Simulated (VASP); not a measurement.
# CsTi (Fm-3m) in VASP: single point with PBE

Aim: the single point of CsTi with PBE.

All numbers are computed with VASP 6.6.1; they aren't measurements. Logs are shortened: lines on timing, memory, paths and dates and some standing lists are left out, and cuts for length are marked.

## Step 1: The cell of the first run

Symmetry: Fm-3m, No. 225, cubic system. The conventional cell has a = 6.309 Å, b = 6.309 Å, c = 6.309 Å, α = 90.00°, β = 90.00°, γ = 90.00°. Cs (site symmetry m-3m) has 6 Ti at 3.15 Å within 4.2 Å. Within 4.2 Å of Ti (site symmetry m-3m) lie 6 Cs at 3.15 Å.

The cell was generated, and may not be a known phase.

## Step 2: Single point, PBE, collinear spin

The input, INCAR:

```
PREC     = Accurate       # precision mode
ENCUT    = 500            # plane-wave cutoff, eV
EDIFF    = 1E-6           # SCF threshold, eV
ISMEAR   = 0              # smearing method
SIGMA    = 0.1            # smearing width, eV
LREAL    = F              # projectors in reciprocal space
LASPH    = T              # aspherical terms in the spheres
NELM     = 200            # most SCF steps
ALGO     = Normal         # electronic algorithm
ISIF     = 2              # what is computed and relaxed
LWAVE    = F              # write WAVECAR
LCHARG   = F              # write CHGCAR
ISPIN    = 2              # spin polarisation
MAGMOM   = 0 1            # initial moments
LORBIT   = 11             # projections on sites
LMAXMIX  = 4              # l up to which the mixer works
GGA      = PE             # functional
NBANDS   = 22             # bands
GGA_COMPAT= F
```

The input, KPOINTS:

```
regular mesh
0
Gamma
  6 6 6
```

The input, POSCAR:

```
CsTi
1.0
    0.0000000000      3.1543832100      3.1543832100
    3.1543832100      0.0000000000      3.1543832100
    3.1543832100      3.1543832100      0.0000000000
Cs Ti
1 1
Direct
    0.5000000000      0.5000000000      0.5000000000
    0.0000000000      0.0000000000      0.0000000000
```

Potentials or basis: VASP PAW PBE potentials, release 64 (Cs_sv, Ti_sv).

Command:

```console
$ cat potpaw_PBE.64/Cs_sv/POTCAR potpaw_PBE.64/Ti_sv/POTCAR > POTCAR
$ mpirun -np 1 vasp_std > vasp.out
```

OUTCAR:

```text
PREC = Accurate
   ENCUT = 500
   EDIFF = 1E-6
   ISMEAR = 0
   LREAL = F
   LASPH = T
   NELM = 200
   ISIF = 2
   ISPIN = 2
   LORBIT = 11
   GGA = PE

 ion  position               nearest neighbor table
   1  0.500  0.500  0.500-
   2  0.000  0.000  0.000-

  LATTYP: Found a face centered cubic cell.
 ALAT       =     6.3087664200

  Lattice vectors:

 A1 = (   0.0000000000,   3.1543832100,   3.1543832100)
 A2 = (   3.1543832100,   0.0000000000,   3.1543832100)
 A3 = (   3.1543832100,   3.1543832100,   0.0000000000)

Analysis of symmetry for initial positions (statically):
=====================================================================
 Subroutine PRICEL returns:
 Original cell was already a primitive cell.

 Routine SETGRP: Setting up the symmetry group for a
 face centered cubic supercell.

 Subroutine GETGRP returns: Found 48 space group operations
 (whereof 48 operations were pure point group operations)
 out of a pool of 48 trial point group operations.

The static configuration has the point symmetry O_h .

Analysis of symmetry for dynamics (positions and initial velocities):
=====================================================================
 Subroutine PRICEL returns:
 Original cell was already a primitive cell.

 Routine SETGRP: Setting up the symmetry group for a
 face centered cubic supercell.

 Subroutine GETGRP returns: Found 48 space group operations
 (whereof 48 operations were pure point group operations)
 out of a pool of 48 trial point group operations.

The dynamic configuration has the point symmetry O_h .

Analysis of structural, dynamic, and magnetic symmetry:
=====================================================================
 Subroutine PRICEL returns:
 Original cell was already a primitive cell.

 Routine SETGRP: Setting up the symmetry group for a
 face centered cubic supercell.

 Subroutine GETGRP returns: Found 48 space group operations
 (whereof 48 operations were pure point group operations)
 out of a pool of 48 trial point group operations.

The overall configuration has the point symmetry O_h .

 Subroutine INISYM returns: Found 48 space group operations
 (whereof 48 operations are pure point group operations),
 and found     1 'primitive' translations

----------------------------------------------------------------------------------------

                                     Primitive cell

  volume of cell :      62.7731

  direct lattice vectors                    reciprocal lattice vectors
     0.000000000  3.154383210  3.154383210    -0.158509593  0.158509593  0.158509593
     3.154383210  0.000000000  3.154383210     0.158509593 -0.158509593  0.158509593
     3.154383210  3.154383210  0.000000000     0.158509593  0.158509593 -0.158509593

  length of vectors
     4.460971517  4.460971517  4.460971517     0.274546669  0.274546669  0.274546669

  position of ions in fractional coordinates (direct lattice)
     0.500000000  0.500000000  0.500000000
     0.000000000  0.000000000  0.000000000

  ion indices of the primitive-cell ions
   primitive index   ion index
                 1           1
                 2           2

----------------------------------------------------------------------------------------

 KPOINTS: regular mesh

Automatic generation of k-mesh.
 Grid dimensions read from file:
 generate k-points for:    6    6    6

 Generating k-lattice:

  Cartesian coordinates                     Fractional coordinates (reciprocal lattice)
    -0.026418266  0.026418266  0.026418266     0.166666667  0.000000000  0.000000000
     0.026418266 -0.026418266  0.026418266     0.000000000  0.166666667  0.000000000
     0.026418266  0.026418266 -0.026418266     0.000000000  0.000000000  0.166666667

  Length of vectors
     0.045757778  0.045757778  0.045757778

  Shift w.r.t. Gamma in fractional coordinates (k-lattice)
     0.000000000  0.000000000  0.000000000

 Subroutine IBZKPT returns following result:
 ===========================================

 Found     16 irreducible k-points:

 Following reciprocal coordinates:
            Coordinates               Weight
  0.000000  0.000000  0.000000      1.000000
  0.166667  0.000000  0.000000      8.000000
  0.333333  0.000000  0.000000      8.000000
  0.500000  0.000000  0.000000      4.000000
  0.166667  0.166667  0.000000      6.000000
  0.333333  0.166667  0.000000     24.000000
[... 8 lines left out ...]
 -0.333333  0.333333  0.166667     24.000000
 -0.333333  0.500000  0.166667     12.000000
   k-points           NKPTS =     16   k-points in BZ     NKDIM =     16   number of bands    NBANDS=     22
   number of dos      NEDOS =    301   number of ions     NIONS =      2
   total plane-waves  NPLWV =  46656
   dimension x,y,z NGX =    36 NGY =   36 NGZ =   36
   dimension x,y,z NGXF=    72 NGYF=   72 NGZF=   72
   ions per type =               1   1
   NGX,Y,Z   is equivalent  to a cutoff of  13.42, 13.42, 13.42 a.u.
   NGXF,Y,Z  is equivalent  to a cutoff of  26.83, 26.83, 26.83 a.u.
 SYSTEM =  unknown system
   PREC   = accura    normal or accurate (medium, high low for compatibility)
   ISTART =      0    job   : 0-new  1-cont  2-samecut
   ICHARG =      2    charge: 1-file 2-atom 10-const
   ISPIN  =      2    spin polarized calculation?
   LNONCOLLINEAR =      F non collinear calculations
   LSORBIT =      F    spin-orbit coupling
   LASPH  =      T    aspherical Exc in radial PAW
   ENCUT  =  500.0 eV  36.75 Ry    6.06 a.u.   8.13  8.13  8.13*2*pi/ulx,y,z
   NELM   =    200;   NELMIN=  2; NELMDL= -5     # of ELM steps
   EDIFF  = 0.1E-05   stopping-criterion for ELM
   LREAL  =      F    real-space projection
   EDIFFG = 0.1E-04   stopping-criterion for IOM
   NSW    =      0    number of steps for IOM
   IBRION =     -1    ionic relax: 0-MD 1-quasi-New 2-CG
   NFREE  =      0    steps in history (QN), initial steepest desc. (CG)
   ISIF   =      2    stress and relaxation
   ISYM   =      2    0-nonsym 1-usesym 2-fastsym
   POTIM  = 0.5000    time-step for ionic-motion
   TEBEG  =    0.0;   TEEND  =   0.0 temperature during run
   PSTRESS=    0.0 pullay stress
   NELECT =      21.0000    total number of electrons
   NUPDOWN=      -1.0000    fix difference up-down
   EMIN   =  10.00;   EMAX   =-10.00  energy-range for DOS
   EFERMI =   0.00;   METHOD = LEGACY
   ISMEAR =     0;   SIGMA  =   0.10  broadening in eV -4-tet -1-fermi 0-gaus
   EFERMI_NEDOS =   21; number of points for ismear=-14 and -15
   IALGO  =     38    algorithm
   IMIX   =      4    mixing-type and parameters
     AMIX     =   0.40;   BMIX     =  1.00
     AMIX_MAG =   1.60;   BMIX_MAG =  1.00
  volume/ion in A,a.u.               =      31.39       211.81
  Fermi-wavevector in a.u.,A,eV,Ry     =   1.136467  2.147611 17.572702  1.291557
  Thomas-Fermi vector in A             =   2.273172
   LORBIT       =     11    0 simple, 1 ext, 2 COOP (PROOUT), +10 PAW based schemes
   GGA     = PE    functional components
   LHFCALC =     F    Hartree Fock is set to
   AEXX    =    0.0000 exact exchange contribution
   IVDW    =     0    specifies the selected vdW correction
   LEPSILON=     F    determine dielectric tensor
   LRPA    =     F    only Hartree local field effects (RPA)
 spin polarized calculation
 Gauss-broadening in eV      SIGMA  =   0.10
  energy-cutoff  :      500.00
  volume of cell :       62.77
 maximum number of plane-waves:      1639
 NGX is ok and might be reduce to    36
   NGX = 17   NGY = 17   NGZ = 17

 number of electron      20.9999998 magnetization       2.7547780

 Free energy of the ion-electron system (eV)
  ---------------------------------------------------
  ext. energy  EPLUGINS =         0.00000000
  ---------------------------------------------------
  free energy    TOTEN  =        -3.91545959 eV

  energy without entropy =       -3.89054746  energy(sigma->0) =       -3.90300352

 E-fermi :   4.6191     XC(G=0):  -9.3931

 val. band max:        4.6101192818   @ k =   0.5000   0.3333   0.0000
 cond. band min:       4.6509991607   @ k =   0.3333   0.0000   0.0000
 fundamental gap:      0.0408798789
 Fermi energy:         4.6190546496

 spin component 1

 k-point     1 :       0.0000    0.0000    0.0000
  band No.  band energies     occupation
      1     -52.9546      1.00000
      2     -29.3031      1.00000
      3     -29.3031      1.00000
      4     -29.3031      1.00000
      5     -18.1563      1.00000
      6      -4.7187      1.00000
[... 14 lines left out ...]
     21      11.3417      0.00000
     22      11.6661      0.00000
[... 351 lines left out ...]
 k-point    16 :      -0.3333    0.5000    0.1667
  band No.  band energies     occupation
      1     -52.9542      1.00000
      2     -29.3089      1.00000
      3     -29.3070      1.00000
      4     -29.3064      1.00000
      5     -18.0114      1.00000
      6      -5.5683      1.00000
[... 14 lines left out ...]
     21      13.3176      0.00000
     22      15.5681      0.00000
 Fermi energy:         4.6190546496

 spin component 2

 k-point     1 :       0.0000    0.0000    0.0000
  band No.  band energies     occupation
      1     -51.3051      1.00000
      2     -27.6444      1.00000
      3     -27.6444      1.00000
      4     -27.6444      1.00000
      5     -18.0535      1.00000
      6      -4.5792      1.00000
[... 14 lines left out ...]
     21      12.5920      0.00000
     22      12.5920      0.00000
[... 352 lines left out ...]
  band No.  band energies     occupation
      1     -51.3047      1.00000
      2     -27.6508      1.00000
      3     -27.6486      1.00000
      4     -27.6481      1.00000
      5     -17.9172      1.00000
      6      -5.3720      1.00000
[... 14 lines left out ...]
     21      13.9519      0.00000
     22      16.1644      0.00000

------------------------ aborting loop because EDIFF is reached ----------------------------------------

  FORCE on cell =-STRESS in cart. coord.  units (eV):
  Direction    XX          YY          ZZ          XY          YZ          ZX
  --------------------------------------------------------------------------------------
  -------------------------------------------------------------------------------------
  Total        1.8966854      1.8966854      1.8966854     -0.0000000      0.0000000      0.0000000
  in kB       48.4097156     48.4097156     48.4097156     -0.0000000      0.0000000      0.0000000
  external PRESSURE =      48.4097156 kB  Pullay stress =       0.0000000 kB

 VOLUME and BASIS-vectors are now :
 -----------------------------------------------------------------------------
  energy-cutoff  :      500.00
  volume of cell :       62.77
      direct lattice vectors                 reciprocal lattice vectors
     0.000000000  3.154383210  3.154383210    -0.158509593  0.158509593  0.158509593
     3.154383210  0.000000000  3.154383210     0.158509593 -0.158509593  0.158509593
     3.154383210  3.154383210  0.000000000     0.158509593  0.158509593 -0.158509593

 POSITION                                       TOTAL-FORCE (eV/Angst)
 -----------------------------------------------------------------------------------
      3.15438      3.15438      3.15438        -0.000000      0.000000     -0.000000
      0.00000      0.00000      0.00000         0.000000     -0.000000      0.000000
 -----------------------------------------------------------------------------------
    total drift:                                0.000000      0.000000      0.000000

  FREE ENERGIE OF THE ION-ELECTRON SYSTEM (eV)
  ---------------------------------------------------
  free  energy   TOTEN  =        -3.9154595852 eV

  energy  without entropy=       -3.8905474635  energy(sigma->0) =       -3.90300352

 total charge

# of ion       s       p       d       tot
------------------------------------------
    1        1.868   4.503   0.247   6.617
    2        2.182   5.969   2.105  10.256
--------------------------------------------------
tot          4.050  10.472   2.352  16.874

 magnetization (x)

# of ion       s       p       d       tot
------------------------------------------
    1        0.009   0.023   0.098   0.130
    2        0.071   0.013   1.678   1.763
--------------------------------------------------
tot          0.080   0.036   1.776   1.893
```

It took 56 s on 1 thread of Intel Xeon 8481C, shared host; peak memory 0.25 GiB.

Results:

```yaml
Free_energy: -3.9155 eV
Pressure: 4.8 GPa
Net_moment: 2.75 μB per cell
Site_moments: Cs +0.13; Ti +1.76 μB
Valence_electrons_inside_the_program's_atomic_spheres: Cs 6.62; Ti 10.26
```

Levels at points of the mesh, in eV from the Fermi level:
Spin up:
```tsv
k point	band 8	band 9	band 10	band 11	band 12	band 13	band 14	band 15	band 16	band 17
(0.00, 0.00, 0.00)	-9.34	-3.18	-0.97	-0.97	-0.97	-0.94	-0.94	5.01	5.01	5.01
(0.50, 0.00, 0.00)	-9.61	-0.89	-0.21	0.06	0.06	0.61	0.61	1.69	1.74	1.74
(0.50, 0.50, 0.00)	-9.71	-2.02	-1.58	-0.48	-0.06	0.37	0.37	2.66	3.82	5.24
```
Spin down:
```
           k point  band 5  band 6  band 7  band 8  band 9  band 10  band 11  band 12  band 13  band 14
(0.00, 0.00, 0.00)  -22.67   -9.20   -9.20   -9.20   -2.32     0.25     0.25     0.25     0.51     0.51
(0.50, 0.00, 0.00)  -22.55  -10.30   -9.43   -9.43   -0.32     1.11     1.61     1.61     2.28     2.28
(0.50, 0.50, 0.00)  -22.54  -10.12   -9.54   -9.54   -1.09    -0.48     1.07     1.57     1.99     1.99
```

Caveat: the cell stands under pressure; spin-orbit coupling is left out, which moves the levels of the heavy elements.
